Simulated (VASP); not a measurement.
# V2O5 (Pmmn) in VASP: electric field gradients with r2SCAN

Aim: the electric field gradients of V2O5 with r2SCAN.

Program: VASP 6.6.1. These are calculated values, not measurements. Logs are shortened: lines on timing, memory, paths and dates and some standing lists are left out, and cuts for length are marked.

## 1. The cell of the first run

The structure is orthorhombic, space group Pmmn (No. 59). The conventional cell has a = 3.571 Å, b = 11.544 Å, c = 4.383 Å, α = 90.00°, β = 90.00°, γ = 90.00°. Within 2.1 Å of V (site symmetry m) lie 5 O at 1.58 to 2.04 Å. O (site symmetry m) has 3 V at 1.88 to 2.04 Å and 2 O at 2.39 Å within 2.5 Å. O (site symmetry m) has 1 V at 1.58 Å within 2.1 Å. Within 2.4 Å of O (site symmetry mm2) lie 2 V at 1.78 Å.

## 2. Electric field gradients, r2SCAN

Contents of POSCAR:

```
V2O5
1.0
    3.5710000000      0.0000000000      0.0000000000
    0.0000000000     11.5440000000      0.0000000000
    0.0000000000      0.0000000000      4.3830000000
V O
4 10
Direct
    0.0000000000      0.3516086059      0.8877088431
    0.0000000000      0.6483913941      0.8877088431
    0.5000000000      0.8516086059      0.1122911569
    0.5000000000      0.1483913941      0.1122911569
    0.0000000000      0.1810712686      0.0056871574
    0.0000000000      0.8189287314      0.0056871574
    0.5000000000      0.6810712686      0.9943128426
    0.5000000000      0.3189287314      0.9943128426
    0.0000000000      0.3550685507      0.5264217337
    0.0000000000      0.6449314493      0.5264217337
    0.5000000000      0.8550685507      0.4735782663
    0.5000000000      0.1449314493      0.4735782663
    0.0000000000      0.5000000000      0.9981724304
    0.5000000000      0.0000000000      0.0018275696
```

Contents of INCAR.step1:

```
ALGO = Normal
EDIFF = 1E-5
ENCUT = 910
GGA = PE
GGA_COMPAT = False
ISMEAR = -1
LASPH = True
LCHARG = False
LREAL = False
LWAVE = True
NBANDS = 69
NELM = 120
PREC = Accurate
SIGMA = 0.02
```

Contents of INCAR.step2:

```
ALGO = Normal
EDIFF = 1E-7
ENCUT = 910
GGA_COMPAT = False
ISIF = 2
ISMEAR = -1
ISTART = 1
LASPH = True
LCHARG = False
LEFG = True
LMIXTAU = True
LREAL = False
LWAVE = False
METAGGA = R2SCAN
NBANDS = 69
NELM = 120
PREC = Accurate
SIGMA = 0.02
```

Contents of KPOINTS:

```
k-points
0
Gamma
  6 2 5
```

Potentials or basis: VASP PAW PBE potentials, release 64 (V_sv, O_h).

Launch:

```sh
> cat potpaw_PBE.64/V_sv/POTCAR potpaw_PBE.64/O_h/POTCAR > POTCAR
> cp INCAR.step1 INCAR
> mpirun -np 1 vasp_std > vasp.out
> cp INCAR.step2 INCAR
> mpirun -np 1 vasp_std > vasp.out
```

OUTCAR:

```text
EDIFF = 1E-7
   ENCUT = 910
   ISIF = 2
   ISMEAR = -1
   ISTART = 1
   LASPH = True
   LREAL = False
   METAGGA = R2SCAN
   NELM = 120
   PREC = Accurate

 ion  position               nearest neighbor table
   1  0.000  0.352  0.888-   9 1.58  13 1.78   8 1.88   8 1.88   5 2.04
   2  0.000  0.648  0.888-  10 1.58  13 1.78   7 1.88   7 1.88   6 2.04
   3  0.500  0.852  0.112-  11 1.58  14 1.78   6 1.88   6 1.88   7 2.04
   4  0.500  0.148  0.112-  12 1.58  14 1.78   5 1.88   5 1.88   8 2.04
   5  0.000  0.181  0.006-   4 1.88   4 1.88   1 2.04
   6  0.000  0.819  0.006-   3 1.88   3 1.88   2 2.04
   7  0.500  0.681  0.994-   2 1.88   2 1.88   3 2.04
   8  0.500  0.319  0.994-   1 1.88   1 1.88   4 2.04
   9  0.000  0.355  0.526-   1 1.58
  10  0.000  0.645  0.526-   2 1.58
  11  0.500  0.855  0.474-   3 1.58
  12  0.500  0.145  0.474-   4 1.58
  13  0.000  0.500  0.998-   1 1.78   2 1.78
  14  0.500  0.000  0.002-   3 1.78   4 1.78

  LATTYP: Found a simple orthorhombic cell.
 ALAT       =     3.5710000000
 B/A-ratio  =     1.2273872865
 C/A-ratio  =     3.2327079250

  Lattice vectors:

 A1 = (  -3.5710000000,   0.0000000000,   0.0000000000)
 A2 = (   0.0000000000,   0.0000000000,   4.3830000000)
 A3 = (   0.0000000000,  11.5440000000,   0.0000000000)

Analysis of symmetry for initial positions (statically):
=====================================================================
 Subroutine PRICEL returns:
 Original cell was already a primitive cell.

 Routine SETGRP: Setting up the symmetry group for a
 simple orthorhombic supercell.

 Subroutine GETGRP returns: Found  8 space group operations
 (whereof  4 operations were pure point group operations)
 out of a pool of  8 trial point group operations.

The static configuration has the point symmetry C_2v.
 The point group associated with its full space group is D_2h.

Analysis of symmetry for dynamics (positions and initial velocities):
=====================================================================
 Subroutine PRICEL returns:
 Original cell was already a primitive cell.

 Routine SETGRP: Setting up the symmetry group for a
 simple orthorhombic supercell.

 Subroutine GETGRP returns: Found  8 space group operations
 (whereof  4 operations were pure point group operations)
 out of a pool of  8 trial point group operations.

The dynamic configuration has the point symmetry C_2v.
 The point group associated with its full space group is D_2h.

 Subroutine INISYM returns: Found  8 space group operations
 (whereof  4 operations are pure point group operations),
 and found     1 'primitive' translations

----------------------------------------------------------------------------------------

                                     Primitive cell

  volume of cell :     180.6831

  direct lattice vectors                    reciprocal lattice vectors
     3.571000000  0.000000000  0.000000000     0.280033604  0.000000000  0.000000000
     0.000000000 11.544000000  0.000000000     0.000000000  0.086625087  0.000000000
     0.000000000  0.000000000  4.383000000     0.000000000  0.000000000  0.228154232

  length of vectors
     3.571000000 11.544000000  4.383000000     0.280033604  0.086625087  0.228154232

  position of ions in fractional coordinates (direct lattice)
     0.000000000  0.351608606  0.887708843
     0.000000000  0.648391394  0.887708843
     0.500000000  0.851608606  0.112291157
     0.500000000  0.148391394  0.112291157
     0.000000000  0.181071269  0.005687157
     0.000000000  0.818928731  0.005687157
     0.500000000  0.681071269  0.994312843
     0.500000000  0.318928731  0.994312843
     0.000000000  0.355068551  0.526421734
     0.000000000  0.644931449  0.526421734
     0.500000000  0.855068551  0.473578266
     0.500000000  0.144931449  0.473578266
     0.000000000  0.500000000  0.998172430
[... 119 lines left out ...]
   LRPA    =     F    only Hartree local field effects (RPA)
 non-spin polarized calculation
  energy-cutoff  :      910.00
  volume of cell :      180.68
 maximum number of plane-waves:     11296
 NGX is ok and might be reduce to    36
   NGX = 17   NGY = 57   NGZ = 21

 number of electron     112.0000012 magnetization

 Free energy of the ion-electron system (eV)
  ---------------------------------------------------
  ext. energy  EPLUGINS =         0.00000000
  ---------------------------------------------------
  free energy    TOTEN  =      -150.89838355 eV

  energy without entropy =     -150.89838355  energy(sigma->0) =     -150.89838355

 E-fermi :   1.2119     XC(G=0): -10.3697

 val. band max:        0.7347347810   @ k =   0.5000   0.0000   0.4000
 cond. band min:       2.9314286817   @ k =   0.0000   0.0000   0.0000
 fundamental gap:      2.1966939007
 Fermi energy:         1.2119280761

 k-point     1 :       0.0000    0.0000    0.0000
  band No.  band energies     occupation
      1     -65.7571      2.00000
      2     -65.7550      2.00000
      3     -65.7455      2.00000
      4     -65.7433      2.00000
      5     -38.6769      2.00000
      6     -38.6745      2.00000
[... 1693 lines left out ...]
     67       5.3142      0.00000
     68       5.3142      0.00000
 [bands above 68 left out]

------------------------ aborting loop because EDIFF is reached ----------------------------------------

  FORCE on cell =-STRESS in cart. coord.  units (eV):
  Direction    XX          YY          ZZ          XY          YZ          ZX
  --------------------------------------------------------------------------------------
  -------------------------------------------------------------------------------------
  Total       -3.3967816     -2.6414982     -1.9185406      0.0000000      0.0000000      0.0000000
  in kB      -30.1203880    -23.4230401    -17.0123351      0.0000000      0.0000000      0.0000000
  external PRESSURE =     -23.5185878 kB  Pullay stress =       0.0000000 kB

 VOLUME and BASIS-vectors are now :
 -----------------------------------------------------------------------------
  energy-cutoff  :      910.00
  volume of cell :      180.68
      direct lattice vectors                 reciprocal lattice vectors
     3.571000000  0.000000000  0.000000000     0.280033604  0.000000000  0.000000000
     0.000000000 11.544000000  0.000000000     0.000000000  0.086625087  0.000000000
     0.000000000  0.000000000  4.383000000     0.000000000  0.000000000  0.228154232

 POSITION                                       TOTAL-FORCE (eV/Angst)
 -----------------------------------------------------------------------------------
      0.00000      4.05897      3.89083         0.000000     -0.022001      0.018991
      0.00000      7.48503      3.89083         0.000000      0.022001      0.018991
      1.78550      9.83097      0.49217        -0.000000     -0.022001     -0.018991
      1.78550      1.71303      0.49217        -0.000000      0.022001     -0.018991
      0.00000      2.09029      0.02493         0.000000      0.086793      0.045714
      0.00000      9.45371      0.02493         0.000000     -0.086793      0.045714
      1.78550      7.86229      4.35807         0.000000      0.086793     -0.045714
      1.78550      3.68171      4.35807        -0.000000     -0.086793     -0.045714
      0.00000      4.09891      2.30731         0.000000     -0.049101      0.146098
      0.00000      7.44509      2.30731         0.000000      0.049101      0.146098
      1.78550      9.87091      2.07569         0.000000     -0.049101     -0.146098
      1.78550      1.67309      2.07569         0.000000      0.049101     -0.146098
      0.00000      5.77200      4.37499         0.000000      0.000000     -0.092332
      1.78550      0.00000      0.00801         0.000000      0.000000      0.092332
 -----------------------------------------------------------------------------------
    total drift:                                0.000000      0.000000     -0.000000

  FREE ENERGIE OF THE ION-ELECTRON SYSTEM (eV)
  ---------------------------------------------------
  free  energy   TOTEN  =      -150.8983835491 eV

  energy  without entropy=     -150.8983835491  energy(sigma->0) =     -150.89838355

 Electric field gradients (V/A^2)
---------------------------------------------------------------------
 ion       V_xx      V_yy      V_zz      V_xy      V_xz      V_yz
---------------------------------------------------------------------
   1       0.572     2.170    -2.742     0.000    -0.000    -5.274
   2       0.572     2.170    -2.742    -0.000    -0.000     5.274
   3       0.572     2.170    -2.742     0.000    -0.000     5.274
   4       0.572     2.170    -2.742    -0.000     0.000    -5.274
   5      45.224     5.799   -51.023     0.000     0.000    -9.595
   6      45.224     5.799   -51.023     0.000    -0.000     9.595
   7      45.224     5.799   -51.023     0.000     0.000     9.595
   8      45.224     5.799   -51.023    -0.000    -0.000    -9.595
   9       9.028    -0.481    -8.547    -0.000    -0.000     3.389
  10       9.028    -0.481    -8.547     0.000    -0.000    -3.389
  11       9.028    -0.481    -8.547     0.000     0.000    -3.389
  12       9.028    -0.481    -8.547     0.000     0.000     3.389
  13      28.673    32.388   -61.061    -0.000    -0.000     0.000
  14      28.673    32.388   -61.061     0.000    -0.000     0.000
---------------------------------------------------------------------

 Electric field gradients after diagonalization (V/A^2)
 (convention: |V_zz| > |V_xx| > |V_yy|)
----------------------------------------------------------------------
 ion       V_xx      V_yy      V_zz     asymmetry (V_yy - V_xx)/ V_zz
----------------------------------------------------------------------
   1       5.532     0.572    -6.104       0.813
   2       5.532     0.572    -6.104       0.813
   3       5.532     0.572    -6.104       0.813
   4       5.532     0.572    -6.104       0.813
   5      45.224     7.375   -52.599       0.720
   6      45.224     7.375   -52.599       0.720
   7      45.224     7.375   -52.599       0.720
   8      45.224     7.375   -52.599       0.720
   9       9.028     0.753    -9.782       0.846
  10       9.028     0.753    -9.782       0.846
  11       9.028     0.753    -9.782       0.846
  12       9.028     0.753    -9.782       0.846
  13      32.388    28.673   -61.061       0.061
  14      32.388    28.673   -61.061       0.061
----------------------------------------------------------------------

           NMR quadrupolar parameters

 Cq : quadrupolar parameter    Cq=e*Q*V_zz/h
 eta: asymmetry parameters     (V_yy - V_xx)/ V_zz
 Q  : nuclear electric quadrupole moment in mb (millibarn)
----------------------------------------------------------------------
 ion       Cq(MHz)       eta       Q (mb)
----------------------------------------------------------------------
   1      -0.015       0.813       1.000
   2      -0.015       0.813       1.000
   3      -0.015       0.813       1.000
   4      -0.015       0.813       1.000
   5      -0.127       0.720       1.000
   6      -0.127       0.720       1.000
   7      -0.127       0.720       1.000
   8      -0.127       0.720       1.000
   9      -0.024       0.846       1.000
  10      -0.024       0.846       1.000
  11      -0.024       0.846       1.000
  12      -0.024       0.846       1.000
  13      -0.148       0.061       1.000
  14      -0.148       0.061       1.000
----------------------------------------------------------------------
```

Wall time 88 min (1 thread of AMD EPYC 7R13 (Zen 3), shared host); peak memory 0.8 GiB.

What came out:

```yaml
Free_energy: -150.8984 eV
Pressure: -2.4 GPa
Largest_force: 0.154 eV/Å
Band_gap_on_the_k_mesh: 2.20 eV (least direct gap 2.43 eV)
Largest_electric_field_gradient_by_atom: V -6.1; O -52.6, -9.8, -61.1 (each value once) V/Å²
```

Forces on the atoms (eV/Å):
```
V    0.000 -0.022  0.019
V    0.000  0.022  0.019
V    0.000 -0.022 -0.019
V    0.000  0.022 -0.019
O    0.000  0.087  0.046
O    0.000 -0.087  0.046
O    0.000  0.087 -0.046
O    0.000 -0.087 -0.046
O    0.000 -0.049  0.146
O    0.000  0.049  0.146
O    0.000 -0.049 -0.146
O    0.000  0.049 -0.146
O    0.000  0.000 -0.092
O    0.000  0.000  0.092
```

Stress tensor (GPa, compression positive):
```
-3.01  0.00  0.00
 0.00 -2.34  0.00
 0.00  0.00 -1.70
```

Electric field gradients, principal values (V/Å²):
| atom | least | middle | greatest (by size) |
| --- | --- | --- | --- |
| 1 V | 0.572 | 5.532 | -6.104 |
| 2 V | 0.572 | 5.532 | -6.104 |
| 3 V | 0.572 | 5.532 | -6.104 |
| 4 V | 0.572 | 5.532 | -6.104 |
| 5 O | 7.375 | 45.224 | -52.599 |
| 6 O | 7.375 | 45.224 | -52.599 |
| 7 O | 7.375 | 45.224 | -52.599 |
| 8 O | 7.375 | 45.224 | -52.599 |
| 9 O | 0.753 | 9.028 | -9.782 |
| 10 O | 0.753 | 9.028 | -9.782 |
| 11 O | 0.753 | 9.028 | -9.782 |
| 12 O | 0.753 | 9.028 | -9.782 |
| 13 O | 28.673 | 32.388 | -61.061 |
| 14 O | 28.673 | 32.388 | -61.061 |

Caveat: without QUAD_EFG the Cq values of the log hold for a quadrupole moment of 1 mb, not for the nuclei; the PAW data sets were made with another functional, which shifts forces and pressure a little. A k mesh can miss the band edges.
